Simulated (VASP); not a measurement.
# Si2Ni in VASP: single point with PBE

Aim: the single point of Si2Ni with PBE.

Everything below comes from runs of VASP 6.6.1. Logs are shortened: lines on timing, memory, paths and dates and some standing lists are left out, and cuts for length are marked.

**1. The cell of the first run**

The cell holds a slab with vacuum, 6 atoms: a = 3.851 Å, b = 3.851 Å, c = 18.717 Å, α = 90.00°, β = 90.00°, γ = 120.00°.

**2. Single point, PBE**

INCAR reads:

```
PREC = Accurate
ENCUT = 520
EDIFF = 1E-6
ISMEAR = 1
SIGMA = 0.1
LREAL = False
LASPH = True
NELM = 120
ALGO = Normal
ISIF = 2
LWAVE = False
LCHARG = False
LDIPOL = True
IDIPOL = 3
DIPOL = 0.5 0.5 0.500
GGA = PE
NBANDS = 27
GGA_COMPAT = False
NELMDL = -8
```

KPOINTS reads:

```
Automatic mesh
0
Gamma
  12 12 1
```

POSCAR reads:

```
Si2Ni
1.0
    3.8512300257      0.0000000000      0.0000000000
   -1.9256150128      3.3352630381      0.0000000000
    0.0000000000      0.0000000000     18.7167975275
Si Ni
4 2
Direct
    0.0000000000      1.0000000000      0.3807453507
    0.3333333333      0.6666666667      0.4562595652
    0.6666666667      0.3333333333      0.5437423603
    1.0000000000      1.0000000000      0.6192565844
    0.6666666667      0.3333333333      0.4183927830
    0.3333333333      0.6666666667      0.5816087550
```

Potentials or basis: VASP PAW PBE potentials, release 64 (Si, Ni).

Launch:

```bash
> cat potpaw_PBE.64/Si/POTCAR potpaw_PBE.64/Ni/POTCAR > POTCAR
> mpirun -np 1 vasp_std > vasp.out
```

OUTCAR:

```text
PREC = Accurate
   ENCUT = 520
   EDIFF = 1E-6
   ISMEAR = 1
   LREAL = False
   LASPH = True
   NELM = 120
   ISIF = 2
   GGA = PE
   NELMDL = -8

 ion  position               nearest neighbor table
   1  0.000  0.000  0.381-   5 2.33   5 2.33   5 2.33   2 2.63   2 2.63   2 2.63
   2  0.333  0.667  0.456-   5 2.33   5 2.33   5 2.33   6 2.35   1 2.63   1 2.63   1 2.63   3 2.76
                             3 2.76   3 2.76
   3  0.667  0.333  0.544-   6 2.33   6 2.33   6 2.33   5 2.35   4 2.63   4 2.63   4 2.63   2 2.76
                             2 2.76   2 2.76
   4  0.000  0.000  0.619-   6 2.33   6 2.33   6 2.33   3 2.63   3 2.63   3 2.63
   5  0.667  0.333  0.418-   1 2.33   1 2.33   1 2.33   2 2.33   2 2.33   2 2.33   3 2.35
   6  0.333  0.667  0.582-   4 2.33   4 2.33   4 2.33   3 2.33   3 2.33   3 2.33   2 2.35

  LATTYP: Found a hexagonal cell.
 ALAT       =     3.8512300257
 C/A-ratio  =     4.8599531585

  Lattice vectors:

 A1 = (   3.8512300257,   0.0000000000,   0.0000000000)
 A2 = (  -1.9256150128,   3.3352630381,   0.0000000000)
 A3 = (   0.0000000000,   0.0000000000,  18.7167975275)

Analysis of symmetry for initial positions (statically):
=====================================================================
 Subroutine PRICEL returns:
 Original cell was already a primitive cell.

 Routine SETGRP: Setting up the symmetry group for a
 hexagonal supercell.

 Subroutine GETGRP returns: Found 12 space group operations
 (whereof 12 operations were pure point group operations)
 out of a pool of 24 trial point group operations.

The static configuration has the point symmetry D_3d.

Analysis of symmetry for dynamics (positions and initial velocities):
=====================================================================
 Subroutine PRICEL returns:
 Original cell was already a primitive cell.

 Routine SETGRP: Setting up the symmetry group for a
 hexagonal supercell.

 Subroutine GETGRP returns: Found 12 space group operations
 (whereof 12 operations were pure point group operations)
 out of a pool of 24 trial point group operations.

The dynamic configuration has the point symmetry D_3d.

 Subroutine INISYM returns: Found 12 space group operations
 (whereof 12 operations are pure point group operations),
 and found     1 'primitive' translations

----------------------------------------------------------------------------------------

                                     Primitive cell

  volume of cell :     240.4147

  direct lattice vectors                    reciprocal lattice vectors
[... 100 lines left out ...]
   NELECT =      36.0000    total number of electrons
   NUPDOWN=      -1.0000    fix difference up-down
   EMIN   =  10.00;   EMAX   =-10.00  energy-range for DOS
   EFERMI =   0.00;   METHOD = LEGACY
   ISMEAR =     1;   SIGMA  =   0.10  broadening in eV -4-tet -1-fermi 0-gaus
   EFERMI_NEDOS =   21; number of points for ismear=-14 and -15
   IALGO  =     38    algorithm
   IMIX   =      4    mixing-type and parameters
     AMIX     =   0.40;   BMIX     =  1.00
     AMIX_MAG =   1.60;   BMIX_MAG =  1.00
  volume/ion in A,a.u.               =      40.07       270.40
  Fermi-wavevector in a.u.,A,eV,Ry     =   0.869338  1.642810 10.282582  0.755748
  Thomas-Fermi vector in A             =   1.988146
   LORBIT       =      0    0 simple, 1 ext, 2 COOP (PROOUT), +10 PAW based schemes
   GGA     = PE    functional components
   LHFCALC =     F    Hartree Fock is set to
   AEXX    =    0.0000 exact exchange contribution
   IVDW    =     0    specifies the selected vdW correction
   LEPSILON=     F    determine dielectric tensor
   LRPA    =     F    only Hartree local field effects (RPA)
 non-spin polarized calculation
 Methfessel and Paxton  Order N= 1 SIGMA  =   0.10
  energy-cutoff  :      520.00
  volume of cell :      240.41
 maximum number of plane-waves:      6496
 NGX is ok and might be reduce to    30
   NGX = 15   NGY = 15   NGZ = 69

 number of electron      35.9999980 magnetization

 dipolmoment           0.000000      0.000000     -0.000415 electrons x Angstroem

 Free energy of the ion-electron system (eV)
  ---------------------------------------------------
  ext. energy  EPLUGINS =         0.00000000
  ---------------------------------------------------
  free energy    TOTEN  =       -33.07057855 eV

  energy without entropy =      -33.06890019  energy(sigma->0) =      -33.07001910

 E-fermi :   0.2820     XC(G=0):  -4.7845

 val. band max:        0.2765466547   @ k =   0.4167   0.0833   0.0000
 cond. band min:       0.3135577839   @ k =   0.2500   0.2500   0.0000
 fundamental gap:      0.0370111292
 Fermi energy:         0.2820252263

 k-point     1 :       0.0000    0.0000    0.0000
  band No.  band energies     occupation
      1     -12.6077      2.00000
      2     -10.7637      2.00000
      3      -7.1125      2.00000
      4      -4.4256      2.00000
      5      -4.4256      2.00000
      6      -4.2339      2.00000
[... 559 lines left out ...]
     26       6.3237      0.00000
     27       6.7618      0.00000

------------------------ aborting loop because EDIFF is reached ----------------------------------------

 vacuum level on the upper side and lower side of the slab       (xc-potential included)        -0.113        -0.107

  FORCE on cell =-STRESS in cart. coord.  units (eV):
  Direction    XX          YY          ZZ          XY          YZ          ZX
  --------------------------------------------------------------------------------------
  -------------------------------------------------------------------------------------
  Total       -1.7695061     -1.7695061      0.0675607     -0.0000000      0.0000000     -0.0000000
  in kB      -11.7923824    -11.7923824      0.4502393     -0.0000000      0.0000000     -0.0000000
  external PRESSURE =      -7.7115085 kB  Pullay stress =       0.0000000 kB

 VOLUME and BASIS-vectors are now :
 -----------------------------------------------------------------------------
  energy-cutoff  :      520.00
  volume of cell :      240.41
      direct lattice vectors                 reciprocal lattice vectors
     3.851230026  0.000000000  0.000000000     0.259657303  0.149913214  0.000000000
    -1.925615013  3.335263038  0.000000000     0.000000000  0.299826427  0.000000000
     0.000000000  0.000000000 18.716797527     0.000000000  0.000000000  0.053427943

 POSITION                                       TOTAL-FORCE (eV/Angst)
 -----------------------------------------------------------------------------------
      0.00000      0.00000      7.12633        -0.000000     -0.000000     -0.009649
     -0.00000      2.22351      8.53972         0.000000     -0.000000     -0.024356
      1.92562      1.11175     10.17712        -0.000000      0.000000      0.024356
      0.00000      0.00000     11.59050        -0.000000      0.000000      0.009649
      1.92562      1.11175      7.83097        -0.000000     -0.000000      0.002210
     -0.00000      2.22351     10.88585         0.000000      0.000000     -0.002210
 -----------------------------------------------------------------------------------
    total drift:                                0.000000     -0.000000     -0.038828

  FREE ENERGIE OF THE ION-ELECTRON SYSTEM (eV)
  ---------------------------------------------------
  free  energy   TOTEN  =       -33.0705785537 eV

  energy  without entropy=      -33.0689001871  energy(sigma->0) =      -33.07001910

 vacuum level on the upper side and lower side of the slab         4.754         4.760
```

OSZICAR:

```text
N       E                     dE             d eps       ncg     rms          rms(c)
DAV:   1     0.212205243733E+03    0.21221E+03   -0.13844E+04  1026   0.111E+03
DAV:   2    -0.187594217895E+02   -0.23096E+03   -0.22120E+03  1145   0.254E+02
DAV:   3    -0.366154392352E+02   -0.17856E+02   -0.17280E+02  1281   0.873E+01
[... 19 lines left out ...]
DAV:  23    -0.330705489714E+02   -0.85763E-04   -0.91137E-06  1072   0.244E-02    0.802E-03
DAV:  24    -0.330705711101E+02   -0.22139E-04   -0.20067E-06  1072   0.766E-03    0.698E-04
DAV:  25    -0.330705757351E+02   -0.46250E-05   -0.31061E-07   897   0.284E-03    0.265E-04
DAV:  26    -0.330705782449E+02   -0.25098E-05   -0.18464E-07   835   0.149E-03    0.484E-04
DAV:  27    -0.330705785537E+02   -0.30880E-06   -0.19378E-08   887   0.126E-03
   1 F= -.33070579E+02 E0= -.33070019E+02  d E =-.167837E-02
```

Run time: 4.5 min. Hardware: 1 thread of Intel Xeon 8481C, shared host; peak memory 0.4 GiB.

Results:

```yaml
Free_energy: -33.0706 eV
Largest_force: 0.024 eV/Å
Band_gap_on_the_k_mesh: zero (bands 18 and 19 overlap by 1.81 eV)
```

Forces on the atoms (eV/Å):
```
Si   0.000  0.000 -0.010
Si   0.000  0.000 -0.024
Si   0.000  0.000  0.024
Si   0.000  0.000  0.010
Ni   0.000  0.000  0.002
Ni   0.000  0.000 -0.002
```

Levels at points of the mesh, in eV from the Fermi level:
| k point | band 15 | band 16 | band 17 | band 18 | band 19 | band 20 | band 21 | band 22 |
| --- | --- | --- | --- | --- | --- | --- | --- | --- |
| (0.00, 0.00, 0.00) | -0.03 | -0.03 | 1.17 | 1.27 | 1.55 | 1.55 | 1.93 | 2.38 |
| (0.50, 0.00, 0.00) | -2.65 | -1.94 | -1.91 | -1.44 | -0.06 | 0.58 | 1.47 | 2.29 |

The gap in the log of VASP goes by the Fermi energy; the results here count the filled bands.